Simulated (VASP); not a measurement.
# H8WC20 in VASP: relaxation of the atoms with PBE

Aim: the relaxation of the atoms of H8WC20 with PBE.

All numbers are computed with VASP 6.6.1; they aren't measurements. Logs are shortened: lines on timing, memory, paths and dates and some standing lists are left out, and cuts for length are marked.

## Step 1: The cell of the first run

The cell holds a slab with vacuum, 29 atoms: a = 5.049 Å, b = 5.049 Å, c = 15.165 Å, α = 90.00°, β = 90.00°, γ = 90.00°.

## Step 2: Relaxation of the atoms, PBE

Input file INCAR:

```
SYSTEM = H8WC20
PREC = Accurate
ENCUT = 520
EDIFF = 1E-6
ISMEAR = -1
SIGMA = 0.05
LREAL = Auto
LASPH = .True.
NELM = 60
ALGO = Normal
ISIF = 2
LWAVE = .False.
LCHARG = .False.
GGA = PE
IBRION = 2
NSW = 45
EDIFFG = -0.08
```

Input file KPOINTS:

```
regular mesh
0
Gamma
  2 2 1
  0 0 0
```

Input file POSCAR:

```
H8WC20
1.0
    5.0487420000      0.0000000000      0.0000000000
    0.0000000000      5.0487420000      0.0000000000
    0.0000000000      0.0000000000     15.1647000000
H C W
8 20 1
Selective dynamics
Direct
    0.4277868000      0.0000000000      0.0659426000  F F F
    0.0722132000      0.0000000000      0.0659426000  F F F
    0.9277868000      0.0000000000      0.0659426000  F F F
    0.5722132000      0.0000000000      0.0659426000  F F F
    0.4277868000      0.5000000000      0.0659426000  F F F
    0.0722132000      0.5000000000      0.0659426000  F F F
    0.9277868000      0.5000000000      0.0659426000  F F F
    0.5722132000      0.5000000000      0.0659426000  F F F
    0.2500000000      0.0000000000      0.1077964000  F F F
    0.7500000000      0.0000000000      0.1077964000  F F F
    0.2500000000      0.5000000000      0.1077964000  F F F
    0.7500000000      0.5000000000      0.1077964000  F F F
    0.2500000000      0.2500000000      0.1666502000  F F F
    0.7500000000      0.2500000000      0.1666502000  F F F
    0.2500000000      0.7500000000      0.1666502000  F F F
    0.7500000000      0.7500000000      0.1666502000  F F F
    0.0000000000      0.2500000000      0.2255040000  T T T
    0.5000000000      0.2500000000      0.2255040000  T T T
    0.0000000000      0.7500000000      0.2255040000  T T T
    0.5000000000      0.7500000000      0.2255040000  T T T
    0.0000000000      0.0000000000      0.2843578000  T T T
    0.5000000000      0.0000000000      0.2843578000  T T T
    0.0000000000      0.5000000000      0.2843578000  T T T
    0.5000000000      0.5000000000      0.2843578000  T T T
    0.2500000000      0.0969069000      0.3405738000  T T T
    0.7500000000      0.0969069000      0.3405738000  T T T
    0.2500000000      0.4030931000      0.3168345000  T T T
    0.7500000000      0.4030931000      0.3168345000  T T T
    0.8252005000      0.1838014000      0.4961984000  T T T
```

Potentials or basis: VASP PAW PBE potentials, release 64 (H, C, W_sv).

Command:

```sh
> cat potpaw_PBE.64/H/POTCAR potpaw_PBE.64/C/POTCAR potpaw_PBE.64/W_sv/POTCAR > POTCAR
> mpirun -np 1 vasp_std > vasp.out
```

OUTCAR:

```text
SYSTEM = H8WC20
   PREC = Accurate
   ENCUT = 520
   EDIFF = 1E-6
   ISMEAR = -1
   LREAL = Auto
   LASPH = .True.
   NELM = 60
   ISIF = 2
   GGA = PE
   IBRION = 2
   NSW = 45
   EDIFFG = -0.08

 ion  position               nearest neighbor table
   1  0.428  0.000  0.066-   4 0.73   9 1.10
   2  0.072  0.000  0.066-   3 0.73   9 1.10
   3  0.928  0.000  0.066-   2 0.73  10 1.10
   4  0.572  0.000  0.066-   1 0.73  10 1.10
   5  0.428  0.500  0.066-   8 0.73  11 1.10
   6  0.072  0.500  0.066-   7 0.73  11 1.10
   7  0.928  0.500  0.066-   6 0.73  12 1.10
   8  0.572  0.500  0.066-   5 0.73  12 1.10
   9  0.250  0.000  0.108-   1 1.10   2 1.10  13 1.55  15 1.55
  10  0.750  0.000  0.108-   3 1.10   4 1.10  14 1.55  16 1.55
  11  0.250  0.500  0.108-   5 1.10   6 1.10  13 1.55  15 1.55
  12  0.750  0.500  0.108-   7 1.10   8 1.10  14 1.55  16 1.55
  13  0.250  0.250  0.167-   9 1.55  11 1.55  17 1.55  18 1.55
  14  0.750  0.250  0.167-  10 1.55  12 1.55  17 1.55  18 1.55
  15  0.250  0.750  0.167-   9 1.55  11 1.55  19 1.55  20 1.55
  16  0.750  0.750  0.167-  10 1.55  12 1.55  19 1.55  20 1.55
  17  0.000  0.250  0.226-  13 1.55  14 1.55  21 1.55  23 1.55  27 2.03  28 2.03
  18  0.500  0.250  0.226-  13 1.55  14 1.55  22 1.55  24 1.55  27 2.03  28 2.03
  19  0.000  0.750  0.226-  15 1.55  16 1.55  21 1.55  23 1.55
  20  0.500  0.750  0.226-  15 1.55  16 1.55  22 1.55  24 1.55
  21  0.000  0.000  0.284-  17 1.55  19 1.55  25 1.60  26 1.60
  22  0.500  0.000  0.284-  18 1.55  20 1.55  25 1.60  26 1.60
  23  0.000  0.500  0.284-  27 1.44  28 1.44  17 1.55  19 1.55
  24  0.500  0.500  0.284-  27 1.44  28 1.44  18 1.55  20 1.55
  25  0.250  0.097  0.341-  27 1.59  22 1.60  21 1.60
  26  0.750  0.097  0.341-  28 1.59  22 1.60  21 1.60  29 2.43
  27  0.250  0.403  0.317-  23 1.44  24 1.44  25 1.59  18 2.03  17 2.03
  28  0.750  0.403  0.317-  23 1.44  24 1.44  26 1.59  18 2.03  17 2.03
  29  0.825  0.184  0.496-  26 2.43

  LATTYP: Found a simple tetragonal cell.
 ALAT       =     5.0487420000
 C/A-ratio  =     3.0036591293

  Lattice vectors:

 A1 = (   5.0487420000,   0.0000000000,   0.0000000000)
 A2 = (   0.0000000000,   5.0487420000,   0.0000000000)
 A3 = (   0.0000000000,   0.0000000000,  15.1647000000)

Analysis of symmetry for initial positions (statically):
=====================================================================
 Subroutine PRICEL returns:
 Original cell was already a primitive cell.

 Routine SETGRP: Setting up the symmetry group for a
 simple tetragonal supercell.

 Subroutine GETGRP returns: Found  1 space group operations
 (whereof  1 operations were pure point group operations)
[... 185 lines left out ...]
  Fermi-wavevector in a.u.,A,eV,Ry     =   1.050046  1.984298 15.001726  1.102596
  Thomas-Fermi vector in A             =   2.185033
   LORBIT       =      0    0 simple, 1 ext, 2 COOP (PROOUT), +10 PAW based schemes
   GGA     = PE    functional components
   LHFCALC =     F    Hartree Fock is set to
   AEXX    =    0.0000 exact exchange contribution
   IVDW    =     0    specifies the selected vdW correction
   LEPSILON=     F    determine dielectric tensor
   LRPA    =     F    only Hartree local field effects (RPA)
 conjugate gradient relaxation of ions
 non-spin polarized calculation
  energy-cutoff  :      520.00
  volume of cell :      386.55
 maximum number of plane-waves:     10429
 NGX is ok and might be reduce to    40

--------------------------------------- Ionic step        1  -------------------------------------------

 number of electron     102.0000010 magnetization

 Free energy of the ion-electron system (eV)
  ---------------------------------------------------
  ext. energy  EPLUGINS =         0.00000000
  ---------------------------------------------------
  free energy    TOTEN  =      -191.17064957 eV

  energy without entropy =     -191.04149005  energy(sigma->0) =     -191.10606981

------------------------ aborting loop because EDIFF is reached ----------------------------------------

  FORCE on cell =-STRESS in cart. coord.  units (eV):
  Direction    XX          YY          ZZ          XY          YZ          ZX
  --------------------------------------------------------------------------------------
  -------------------------------------------------------------------------------------
  Total       76.6495151     -9.4473653     -4.5986763      0.5047570      1.1030920      0.7084980
  in kB      317.7019022    -39.1580548    -19.0608929      2.0921495      4.5721676      2.9366286
  external PRESSURE =      86.4943182 kB  Pullay stress =       0.0000000 kB
[... 170 lines left out ...]
  FREE ENERGIE OF THE ION-ELECTRON SYSTEM (eV)
  ---------------------------------------------------
  free  energy   TOTEN  =      -193.7573792799 eV

  energy  without entropy=     -193.6417294316  energy(sigma->0) =     -193.69955436

[... ionic steps 4 to 25 ...]

--------------------------------------- Ionic step       26  -------------------------------------------

 number of electron     102.0000009 magnetization

------------------------ aborting loop because EDIFF is reached ----------------------------------------
[... 121 lines left out ...]
--------------------------------------- Ionic step       28  -------------------------------------------

 number of electron     102.0000010 magnetization

 Free energy of the ion-electron system (eV)
  ---------------------------------------------------
  ext. energy  EPLUGINS =         0.00000000
  ---------------------------------------------------
  free energy    TOTEN  =      -199.35823306 eV

  energy without entropy =     -199.32472852  energy(sigma->0) =     -199.34148079

 E-fermi :   1.7188     XC(G=0):  -6.3335

 val. band max:        1.6602628022   @ k =   0.0000   0.5000   0.0000
 cond. band min:       1.7758351671   @ k =   0.5000   0.0000   0.0000
 fundamental gap:      0.1155723649
 Fermi energy:         1.7187839251

 k-point     1 :       0.0000    0.0000    0.0000
  band No.  band energies     occupation
      1     -72.7385      2.00000
      2     -37.1698      2.00000
      3     -37.0469      2.00000
      4     -36.9373      2.00000
      5     -19.3506      2.00000
      6     -17.0303      2.00000
[... 253 lines left out ...]
     62       6.2199      0.00000
     63       6.8145      0.00000
 [bands above 63 left out]

------------------------ aborting loop because EDIFF is reached ----------------------------------------

  FORCE on cell =-STRESS in cart. coord.  units (eV):
  Direction    XX          YY          ZZ          XY          YZ          ZX
  --------------------------------------------------------------------------------------
  -------------------------------------------------------------------------------------
  Total       65.9284972     -3.8704539     -4.1691712      0.0388345      0.1610643     -0.0119978
  in kB      273.2647288    -16.0425095    -17.2806524      0.1609638      0.6675896     -0.0497291
  external PRESSURE =      79.9805223 kB  Pullay stress =       0.0000000 kB
[... 44 lines left out ...]
  FREE ENERGIE OF THE ION-ELECTRON SYSTEM (eV)
  ---------------------------------------------------
  free  energy   TOTEN  =      -199.3582330636 eV

  energy  without entropy=     -199.3247285223  energy(sigma->0) =     -199.34148079

 reached required accuracy - stopping structural energy minimisation
```

CONTCAR:

```text
H8WC20
   1.00000000000000
     5.0487419999999998    0.0000000000000000    0.0000000000000000
     0.0000000000000000    5.0487419999999998    0.0000000000000000
     0.0000000000000000    0.0000000000000000   15.1646999999999998
  H               C               W
     8    20     1
Selective dynamics
Direct
     0.4277867999999998    0.0000000000000000    0.0659425999999996   F   F   F
     0.0722132000000002    0.0000000000000000    0.0659425999999996   F   F   F
     0.9277867999999998    0.0000000000000000    0.0659425999999996   F   F   F
     0.5722132000000002    0.0000000000000000    0.0659425999999996   F   F   F
     0.4277867999999998    0.5000000000000000    0.0659425999999996   F   F   F
     0.0722132000000002    0.5000000000000000    0.0659425999999996   F   F   F
[... 8 lines left out ...]
     0.2500000000000000    0.7500000000000000    0.1666501999999994   F   F   F
     0.7500000000000000    0.7500000000000000    0.1666501999999994   F   F   F
     0.9940656158755854    0.2500761191881139    0.2203199842619013   T   T   T
     0.5069991038445115    0.2498297263212435    0.2261367370449658   T   T   T
     0.0044184760477253    0.7499901278277745    0.2251215137407719   T   T   T
     0.4949339354434177    0.7497707419691125    0.2313941696879763   T   T   T
     0.9993266379392622    0.0056627280414900    0.2811102001691920   T   T   T
     0.5007143826837932    0.0075376768126672    0.2911689467542078   T   T   T
[... 35 lines left out ...]
  0.00000000E+00  0.00000000E+00  0.00000000E+00
  0.00000000E+00  0.00000000E+00  0.00000000E+00
```

Wall time 45 min (1 thread of Oxide Virtual Turin-like, shared host); peak memory 0.51 GiB.

Results:

```
Free energy               : -199.3582 eV
Energy gained by relaxing : 282.3 meV/atom
Ionic steps               : 28
Band gap on the k mesh    : zero (bands 51 and 52 overlap by 0.12 eV)
```

The path:
| step | energy change (eV) | largest force on free atoms (eV/Å) | pressure (GPa) |
| --- | --- | --- | --- |
| 1 | 0.0000 | 6.5812 | 8.65 |
| 2 | -1.1660 | 7.2321 | 8.43 |
| 3 | -2.5867 | 3.9710 | 7.70 |
| 4 | -3.9486 | 2.9197 | 8.54 |
| 5 | -3.9843 | 3.0416 | 8.26 |
| 6 | -4.4680 | 3.9434 | 8.66 |
| 7 | -4.6588 | 2.4567 | 8.18 |
| 8 | -5.0917 | 2.2300 | 7.48 |
| 9 | -5.0929 | 2.2682 | 7.45 |
| 10 | -5.5015 | 2.7903 | 7.19 |
| 11 | -6.0029 | 3.7065 | 7.09 |
| 12 | -6.3672 | 3.7100 | 7.03 |
| 13 | -6.9993 | 3.2081 | 7.48 |
| 14 | -7.4233 | 2.2103 | 7.50 |
| 15 | -7.8033 | 2.1921 | 7.86 |
| 16 | -7.9806 | 1.5533 | 7.68 |
| 17 | -8.0813 | 1.1551 | 7.51 |
| 18 | -8.1329 | 0.4805 | 7.67 |
| 19 | -8.1453 | 0.5375 | 7.81 |
| 20 | -8.1607 | 0.3169 | 7.81 |
| 21 | -8.1641 | 0.2918 | 7.82 |
| 22 | -8.1718 | 0.1877 | 7.85 |
| 23 | -8.1758 | 0.2826 | 7.89 |
| 24 | -8.1816 | 0.1560 | 7.93 |
| 25 | -8.1830 | 0.1908 | 7.97 |
| 26 | -8.1860 | 0.1153 | 7.99 |
| 27 | -8.1865 | 0.1091 | 8.00 |
| 28 | -8.1876 | 0.0631 | 8.00 |

Final structure:
```
H C W
1.0
     5.04874    0.00000    0.00000
     0.00000    5.04874    0.00000
     0.00000    0.00000   15.16470
H C W
8 20 1
Cartesian
  2.1598 0.0000 1.0000
  0.3646 0.0000 1.0000
  4.6842 0.0000 1.0000
  2.8890 0.0000 1.0000
  2.1598 2.5244 1.0000
  0.3646 2.5244 1.0000
  4.6842 2.5244 1.0000
  2.8890 2.5244 1.0000
  1.2622 0.0000 1.6347
  3.7866 0.0000 1.6347
  1.2622 2.5244 1.6347
  3.7866 2.5244 1.6347
  1.2622 1.2622 2.5272
  3.7866 1.2622 2.5272
  1.2622 3.7866 2.5272
  3.7866 3.7866 2.5272
  5.0188 1.2626 3.3411
  2.5597 1.2613 3.4293
  0.0223 3.7865 3.4139
  2.4988 3.7854 3.5090
  5.0453 0.0286 4.2630
  2.5280 0.0381 4.4155
  5.0463 2.4955 4.2639
  2.5290 2.4829 4.4162
  1.1930 0.4690 5.1173
  3.8433 0.0553 5.1947
  1.1919 2.0529 5.1175
  3.8457 2.4661 5.1970
  4.7991 1.2532 6.4677
```

Caveat: the k points lie up to 0.62 Å⁻¹ apart; there is no dipole correction, which matters where the two faces differ; spin-orbit coupling is left out, which moves the levels of the heavy elements.

The gap in the log of VASP goes by the Fermi energy; the results here count the filled bands.